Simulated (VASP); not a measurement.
Input of a VASP 6.6.1 run:

The input INCAR:

```
SYSTEM = Al2InAs3
ALGO = Normal
EDIFF = 1E-6
EDIFFG = -0.01
ENCUT = 600
GGA = PE
IBRION = 2
ISIF = 3
ISMEAR = 0
LASPH = .True.
LCHARG = .False.
LREAL = .False.
LWAVE = .False.
NELM = 100
NSW = 100
PREC = Accurate
SIGMA = 0.02
```

File KPOINTS:

```
k-points
0
Gamma
  10 10 10
  0 0 0
```

POSCAR

```
Al2InAs3
1.0
   -2.0753398247      2.0753398247      8.8125309494
    2.0753398247     -2.0753398247      8.8125309494
    2.0753398247      2.0753398247     -8.8125309494
Al In As
2 1 3
Direct
    0.8293413649      0.8293413649      0.0000000000
    0.1706586351      0.1706586351      0.0000000000
    0.5000000000      0.5000000000      0.0000000000
    0.4073136538      0.9073136538      0.5000000000
    0.0926863462      0.5926863462      0.5000000000
    0.7500000000      0.2500000000      0.5000000000
```

Potentials or basis: VASP PAW PBE potentials, release 64 (Al, In_d, As).

Launch:

```sh
$ cat potpaw_PBE.64/Al/POTCAR potpaw_PBE.64/In_d/POTCAR potpaw_PBE.64/As/POTCAR > POTCAR
$ mpirun -np 1 vasp_std > vasp.out
```

(1) Estimate the space group after relaxing (to 0.1 Å).

(2) Predict the band gap on the k mesh.

(3) What does it give for the relaxed volume?

Results:

(1) I-4m2 (No. 119).

(2) 0.83 eV.

(3) 25.40 Å³/atom.

Caveat: spin-orbit coupling is left out, which moves the levels of the heavy elements.

Timing: the PBE cell relaxation behind this (6 atoms in its input) took 1.7 h of wall time on one MPI rank of virtual AMD Turin. The host was shared with other jobs.
